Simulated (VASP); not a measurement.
# Pb (Im-3m) in VASP: notebook

Pb is run at these levels: PBEsol; tasks: single point.

All numbers are computed with VASP 6.6.1; they aren't measurements. Logs are shortened: lines on timing, memory, paths and dates and some standing lists are left out, and cuts for length are marked.

### Step 1. The cell of the first run

It takes space group Im-3m (No. 229, cubic). Conventional cell: a = 3.718 Å, b = 3.718 Å, c = 3.718 Å, α = 90.00°, β = 90.00°, γ = 90.00°. Pb (site symmetry m-3m) has 14 Pb at 3.22 to 3.72 Å within 4.2 Å.

This isn't the form of Pb at room conditions, which is fcc.

### Step 2. Single point, PBEsol

File INCAR:

```
ALGO     = Normal         # electronic algorithm
EDIFF    = 1E-6           # SCF threshold, eV
ENCUT    = 500            # plane-wave cutoff, eV
GGA      = PS             # functional
GGA_COMPAT= False        
ISIF     = 2              # what is computed and relaxed
ISMEAR   = 1              # smearing method
LASPH    = True           # aspherical terms in the spheres
LCHARG   = False          # write CHGCAR
LREAL    = False          # projectors in reciprocal space
LWAVE    = False          # write WAVECAR
NBANDS   = 13             # bands
NELM     = 120            # most SCF steps
PREC     = Accurate       # precision mode
SIGMA    = 0.1            # smearing width, eV
```

File KPOINTS:

```
k-points
0
Gamma
  7 7 7
```

File POSCAR:

```
Pb
1.0
   -1.8591101854      1.8591101854      1.8591101854
    1.8591101854     -1.8591101854      1.8591101854
    1.8591101854      1.8591101854     -1.8591101854
Pb
1
Direct
    0.0000000000      0.0000000000      0.0000000000
```

Potentials or basis: VASP PAW PBE potentials, release 64 (Pb_d).

Run with:

```console
$ cat potpaw_PBE.64/Pb_d/POTCAR > POTCAR
$ mpirun -np 1 vasp_std > vasp.out
```

OUTCAR:

```text
EDIFF = 1E-6
   ENCUT = 500
   GGA = PS
   ISIF = 2
   ISMEAR = 1
   LASPH = True
   LREAL = False
   NELM = 120
   PREC = Accurate

 ion  position               nearest neighbor table
   1  0.000  0.000  0.000-

  LATTYP: Found a body centered cubic cell.
 ALAT       =     3.7182203708

  Lattice vectors:

 A1 = (  -1.8591101854,   1.8591101854,   1.8591101854)
 A2 = (   1.8591101854,  -1.8591101854,   1.8591101854)
 A3 = (   1.8591101854,   1.8591101854,  -1.8591101854)

Analysis of symmetry for initial positions (statically):
=====================================================================
 Subroutine PRICEL returns:
 Original cell was already a primitive cell.

 Routine SETGRP: Setting up the symmetry group for a
 body centered cubic supercell.

 Subroutine GETGRP returns: Found 48 space group operations
 (whereof 48 operations were pure point group operations)
 out of a pool of 48 trial point group operations.

The static configuration has the point symmetry O_h .

Analysis of symmetry for dynamics (positions and initial velocities):
=====================================================================
 Subroutine PRICEL returns:
 Original cell was already a primitive cell.

 Routine SETGRP: Setting up the symmetry group for a
 body centered cubic supercell.

 Subroutine GETGRP returns: Found 48 space group operations
 (whereof 48 operations were pure point group operations)
 out of a pool of 48 trial point group operations.

The dynamic configuration has the point symmetry O_h .

 Subroutine INISYM returns: Found 48 space group operations
 (whereof 48 operations are pure point group operations),
 and found     1 'primitive' translations

----------------------------------------------------------------------------------------

                                     Primitive cell

  volume of cell :      25.7025

  direct lattice vectors                    reciprocal lattice vectors
    -1.859110185  1.859110185  1.859110185     0.000000000  0.268945867  0.268945867
     1.859110185 -1.859110185  1.859110185     0.268945867  0.000000000  0.268945867
     1.859110185  1.859110185 -1.859110185     0.268945867  0.268945867  0.000000000

  length of vectors
     3.220073298  3.220073298  3.220073298     0.380346892  0.380346892  0.380346892

  position of ions in fractional coordinates (direct lattice)
     0.000000000  0.000000000  0.000000000

  ion indices of the primitive-cell ions
   primitive index   ion index
                 1           1

----------------------------------------------------------------------------------------

 KPOINTS: k-points

Automatic generation of k-mesh.
 Grid dimensions read from file:
 generate k-points for:    7    7    7

 Generating k-lattice:

  Cartesian coordinates                     Fractional coordinates (reciprocal lattice)
     0.000000000  0.038420838  0.038420838     0.142857143  0.000000000  0.000000000
     0.038420838  0.000000000  0.038420838     0.000000000  0.142857143  0.000000000
     0.038420838  0.038420838  0.000000000     0.000000000  0.000000000  0.142857143

  Length of vectors
     0.054335270  0.054335270  0.054335270

  Shift w.r.t. Gamma in fractional coordinates (k-lattice)
     0.000000000  0.000000000  0.000000000

 Subroutine IBZKPT returns following result:
 ===========================================

 Found     20 irreducible k-points:

 Following reciprocal coordinates:
            Coordinates               Weight
  0.000000  0.000000  0.000000      1.000000
  0.142857  0.000000  0.000000     12.000000
  0.285714  0.000000  0.000000     12.000000
  0.428571  0.000000  0.000000     12.000000
  0.142857  0.142857  0.000000     24.000000
  0.285714  0.142857  0.000000     48.000000
[... 12 lines left out ...]
 -0.428571 -0.428571  0.285714      8.000000
 -0.428571  0.428571  0.428571      6.000000
   k-points           NKPTS =     20   k-points in BZ     NKDIM =     20   number of bands    NBANDS=     13
   number of dos      NEDOS =    301   number of ions     NIONS =      1
   total plane-waves  NPLWV =  13824
   dimension x,y,z NGX =    24 NGY =   24 NGZ =   24
   dimension x,y,z NGXF=    48 NGYF=   48 NGZF=   48
   ions per type =               1
   NGX,Y,Z   is equivalent  to a cutoff of  12.39, 12.39, 12.39 a.u.
   NGXF,Y,Z  is equivalent  to a cutoff of  24.78, 24.78, 24.78 a.u.
 SYSTEM =  unknown system
   PREC   = accura    normal or accurate (medium, high low for compatibility)
   ISTART =      0    job   : 0-new  1-cont  2-samecut
   ICHARG =      2    charge: 1-file 2-atom 10-const
   ISPIN  =      1    spin polarized calculation?
   LNONCOLLINEAR =      F non collinear calculations
   LSORBIT =      F    spin-orbit coupling
   LASPH  =      T    aspherical Exc in radial PAW
   ENCUT  =  500.0 eV  36.75 Ry    6.06 a.u.   5.87  5.87  5.87*2*pi/ulx,y,z
   NELM   =    120;   NELMIN=  2; NELMDL= -5     # of ELM steps
   EDIFF  = 0.1E-05   stopping-criterion for ELM
   LREAL  =      F    real-space projection
   EDIFFG = 0.1E-04   stopping-criterion for IOM
   NSW    =      0    number of steps for IOM
   IBRION =     -1    ionic relax: 0-MD 1-quasi-New 2-CG
   NFREE  =      0    steps in history (QN), initial steepest desc. (CG)
   ISIF   =      2    stress and relaxation
   ISYM   =      2    0-nonsym 1-usesym 2-fastsym
   POTIM  = 0.5000    time-step for ionic-motion
   TEBEG  =    0.0;   TEEND  =   0.0 temperature during run
   PSTRESS=    0.0 pullay stress
   NELECT =      14.0000    total number of electrons
   NUPDOWN=      -1.0000    fix difference up-down
   EMIN   =  10.00;   EMAX   =-10.00  energy-range for DOS
   EFERMI =   0.00;   METHOD = LEGACY
   ISMEAR =     1;   SIGMA  =   0.10  broadening in eV -4-tet -1-fermi 0-gaus
   EFERMI_NEDOS =   21; number of points for ismear=-14 and -15
   IALGO  =     38    algorithm
   IMIX   =      4    mixing-type and parameters
     AMIX     =   0.40;   BMIX     =  1.00
     AMIX_MAG =   1.60;   BMIX_MAG =  1.00
  volume/ion in A,a.u.               =      25.70       173.45
  Fermi-wavevector in a.u.,A,eV,Ry     =   1.336982  2.526531 24.320715  1.787522
  Thomas-Fermi vector in A             =   2.465567
   LORBIT       =      0    0 simple, 1 ext, 2 COOP (PROOUT), +10 PAW based schemes
   GGA     = PS    functional components
   LHFCALC =     F    Hartree Fock is set to
   AEXX    =    0.0000 exact exchange contribution
   IVDW    =     0    specifies the selected vdW correction
   LEPSILON=     F    determine dielectric tensor
   LRPA    =     F    only Hartree local field effects (RPA)
 non-spin polarized calculation
 Methfessel and Paxton  Order N= 1 SIGMA  =   0.10
  energy-cutoff  :      500.00
  volume of cell :       25.70
 maximum number of plane-waves:       670
   NGX = 11   NGY = 11   NGZ = 11

 number of electron      14.0000003 magnetization

 Free energy of the ion-electron system (eV)
  ---------------------------------------------------
  ext. energy  EPLUGINS =         0.00000000
  ---------------------------------------------------
  free energy    TOTEN  =        -3.88548794 eV

  energy without entropy =       -3.88500167  energy(sigma->0) =       -3.88532585

 E-fermi :   9.4261     XC(G=0): -11.1645

 val. band max:        9.3931254898   @ k =   0.2857   0.0000   0.0000
 cond. band min:       9.6331848331   @ k =   0.2857   0.1429   0.1429
 fundamental gap:      0.2400593433
 Fermi energy:         9.4260653301

 k-point     1 :       0.0000    0.0000    0.0000
  band No.  band energies     occupation
      1      -8.1366      2.00000
      2      -8.1366      2.00000
      3      -8.1366      2.00000
      4      -7.7569      2.00000
      5      -7.7569      2.00000
      6      -3.9089      2.00000
      7      18.3599      0.00000
      8      18.3599      0.00000
      9      18.3599      0.00000
     10      20.4190      0.00000
     11      20.4190      0.00000
     12      20.4190      0.00000
     13      23.7786      0.00000

 k-point     2 :       0.1429    0.0000    0.0000
  band No.  band energies     occupation
      1      -8.1643      2.00000
      2      -8.1133      2.00000
      3      -8.0260      2.00000
      4      -7.7852      2.00000
      5      -7.7584      2.00000
      6      -3.4148      2.00000
      7      14.5450      0.00000
      8      16.8480      0.00000
      9      17.4323      0.00000
     10      19.2366      0.00000
     11      19.9494      0.00000
     12      20.5629      0.00000
     13      24.1136      0.00000

 k-point     3 :       0.2857    0.0000    0.0000
  band No.  band energies     occupation
      1      -8.2260      2.00000
      2      -8.1173      2.00000
      3      -7.8098      2.00000
      4      -7.7675      2.00000
      5      -7.7610      2.00000
      6      -1.9160      2.00000
      7       9.3931      1.52540
      8      14.6373      0.00000
      9      15.8224      0.00000
     10      18.2410      0.00000
     11      19.3092      0.00000
     12      22.0168      0.00000
     13      24.2933      0.00000
[... 241 lines left out ...]
 k-point    19 :      -0.4286   -0.4286    0.2857
  band No.  band energies     occupation
      1      -8.1579      2.00000
      2      -8.1579      2.00000
      3      -7.8172      2.00000
      4      -7.6060      2.00000
      5      -7.6060      2.00000
      6       3.2514      2.00000
      7       7.5483      2.00000
      8       7.5483      2.00000
      9      11.8267      0.00000
     10      15.9460      0.00000
     11      15.9460      0.00000
     12      23.7699      0.00000
     13      27.2844      0.00000

 k-point    20 :      -0.4286    0.4286    0.4286
  band No.  band energies     occupation
      1      -8.2373      2.00000
      2      -8.2132      2.00000
      3      -7.6173      2.00000
      4      -7.6173      2.00000
      5      -7.6039      2.00000
      6       3.8612      2.00000
      7       8.6278      2.00000
      8       8.8415      2.00000
      9       8.8415      2.00000
     10      14.0584      0.00000
     11      15.2726      0.00000
     12      26.0399      0.00000
     13      29.0889      0.00000

------------------------ aborting loop because EDIFF is reached ----------------------------------------

  FORCE on cell =-STRESS in cart. coord.  units (eV):
  Direction    XX          YY          ZZ          XY          YZ          ZX
  --------------------------------------------------------------------------------------
  -------------------------------------------------------------------------------------
  Total        1.5917806      1.5917806      1.5917806     -0.0000000     -0.0000000     -0.0000000
  in kB       99.2243841     99.2243841     99.2243841     -0.0000000     -0.0000000     -0.0000000
  external PRESSURE =      99.2243841 kB  Pullay stress =       0.0000000 kB

 VOLUME and BASIS-vectors are now :
 -----------------------------------------------------------------------------
  energy-cutoff  :      500.00
  volume of cell :       25.70
      direct lattice vectors                 reciprocal lattice vectors
    -1.859110185  1.859110185  1.859110185     0.000000000  0.268945867  0.268945867
     1.859110185 -1.859110185  1.859110185     0.268945867  0.000000000  0.268945867
     1.859110185  1.859110185 -1.859110185     0.268945867  0.268945867  0.000000000

 POSITION                                       TOTAL-FORCE (eV/Angst)
 -----------------------------------------------------------------------------------
      0.00000      0.00000      0.00000         0.000000      0.000000      0.000000
 -----------------------------------------------------------------------------------
    total drift:                                0.000000      0.000000      0.000000

  FREE ENERGIE OF THE ION-ELECTRON SYSTEM (eV)
  ---------------------------------------------------
  free  energy   TOTEN  =        -3.8854879363 eV

  energy  without entropy=       -3.8850016704  energy(sigma->0) =       -3.88532585
```

Wall time 3.9 s (1 thread of Intel Xeon Platinum 8375C at 2.90GHz (Ice Lake), shared host); peak memory 0.13 GiB.

What came out:

```yaml
Free_energy: -3.8855 eV
Pressure: 9.9 GPa
Band_gap_on_the_k_mesh: zero (bands 7 and 8 overlap by 11.36 eV)
```

Levels at points of the mesh, in eV from the Fermi level:
```csv
k point,band 5,band 6,band 7,band 8,band 9,band 10
"(0.00, 0.00, 0.00)",-17.18,-13.33,8.93,8.93,8.93,10.99
```

Caveat: the cell stands under pressure; the PAW data sets were made with another functional, which shifts forces and pressure a little; spin-orbit coupling is left out, which moves the levels of the heavy elements.

### Step 3. Single point, PBEsol

This run uses another cell than the first one, of 23.56 Å³/atom.

File INCAR:

```
ALGO     = Normal         # electronic algorithm
EDIFF    = 1E-6           # SCF threshold, eV
ENCUT    = 500            # plane-wave cutoff, eV
GGA      = PS             # functional
GGA_COMPAT= F            
ISIF     = 2              # what is computed and relaxed
ISMEAR   = 1              # smearing method
LASPH    = T              # aspherical terms in the spheres
LCHARG   = F              # write CHGCAR
LREAL    = F              # projectors in reciprocal space
LWAVE    = F              # write WAVECAR
NBANDS   = 13             # bands
NELM     = 120            # most SCF steps
PREC     = Accurate       # precision mode
SIGMA    = 0.1            # smearing width, eV
```

KPOINTS is that of step 2.

File POSCAR:

```
Pb
1.0
   -1.8058959903      1.8058959903      1.8058959903
    1.8058959903     -1.8058959903      1.8058959903
    1.8058959903      1.8058959903     -1.8058959903
Pb
1
Direct
    0.0000000000      0.0000000000      0.0000000000
```

Potentials or basis: VASP PAW PBE potentials, release 64 (Pb_d).

Run with:

```console
$ cat potpaw_PBE.64/Pb_d/POTCAR > POTCAR
$ mpirun -np 1 vasp_std > vasp.out
```

Run time: 4.4 s. Hardware: 1 thread of Intel Xeon Platinum 8375C at 2.90GHz (Ice Lake), shared host; peak memory 0.13 GiB.

The run converged. Its results:

- Free energy: -3.6887 eV
- Pressure: 20.0 GPa
- Band gap on the k mesh: zero (bands 7 and 8 overlap by 12.54 eV)

Levels at points of the mesh, in eV from the Fermi level:
```csv
k point,band 5,band 6,band 7,band 8,band 9,band 10
"(0.00, 0.00, 0.00)",-17.40,-14.25,9.74,9.74,9.74,10.90
```

Caveat: the cell stands under pressure; the PAW data sets were made with another functional, which shifts forces and pressure a little; spin-orbit coupling is left out, which moves the levels of the heavy elements.

### Step 4. Single point, PBEsol

This run uses another cell than the first one, of 27.27 Å³/atom.

File INCAR:

```
SYSTEM = Pb
ALGO     = Normal         ! electronic algorithm
EDIFF    = 1E-6           ! SCF threshold, eV
ENCUT    = 500            ! plane-wave cutoff, eV
GGA      = PS             ! functional
GGA_COMPAT= .False.      
ISIF     = 2              ! what is computed and relaxed
ISMEAR   = 1              ! smearing method
LASPH    = .True.         ! aspherical terms in the spheres
LCHARG   = .False.        ! write CHGCAR
LREAL    = .False.        ! projectors in reciprocal space
LWAVE    = .False.        ! write WAVECAR
NBANDS   = 13             ! bands
NELM     = 120            ! most SCF steps
PREC     = Accurate       ! precision mode
SIGMA    = 0.1            ! smearing width, eV
```

File KPOINTS:

```
k-points
0
Gamma
  7 7 7
  0 0 0
```

File POSCAR:

```
Pb
1.0
   -1.8962277901      1.8962277901      1.8962277901
    1.8962277901     -1.8962277901      1.8962277901
    1.8962277901      1.8962277901     -1.8962277901
Pb
1
Direct
    0.0000000000      0.0000000000      0.0000000000
```

Run with:

```console
$ cat potpaw_PBE.64/Pb_d/POTCAR > POTCAR
$ mpirun -np 1 vasp_std > vasp.out
```

Wall time 4.3 s (1 thread of Intel Xeon Platinum 8375C at 2.90GHz (Ice Lake), shared host); peak memory 0.13 GiB.

It converged, with:

```yaml
Free_energy: -3.9576 eV
Pressure: 4.9 GPa
Band_gap_on_the_k_mesh: zero (bands 7 and 8 overlap by 10.61 eV)
```

Levels at points of the mesh, in eV from the Fermi level:
```csv
k point,band 4,band 5,band 6,band 7,band 8,band 9,band 10,band 11
"(0.00, 0.00, 0.00)",-17.06,-17.06,-12.76,8.42,8.42,8.42,11.03,11.03
```

Caveat: the cell stands under pressure; the PAW data sets were made with another functional, which shifts forces and pressure a little; spin-orbit coupling is left out, which moves the levels of the heavy elements.

### Step 5. Overview

```csv
cell,gap on the mesh (eV),pressure (GPa)
"a = 3.220 Å, angles 109.5°, 1 atom",none,9.9
"a = 3.128 Å, angles 109.5°, 1 atom",none,20.0
"a = 3.284 Å, angles 109.5°, 1 atom",none,4.9
```

Alike in all rows: task single point; level PBEsol; potentials or basis VASP PAW PBE potentials, release 64 (Pb_d); no spin polarisation; k mesh 7 × 7 × 7; cutoff (eV) 500; smearing methfessel-paxton 0.1 eV.

Caveats: the cell stands under pressure; the PAW data sets were made with another functional, which shifts forces and pressure a little; spin-orbit coupling is left out, which moves the levels of the heavy elements.

Total energies depend on the potentials used, so only differences within one code and one set of settings carry meaning.

The gap in the log of VASP goes by the Fermi energy; the results here count the filled bands.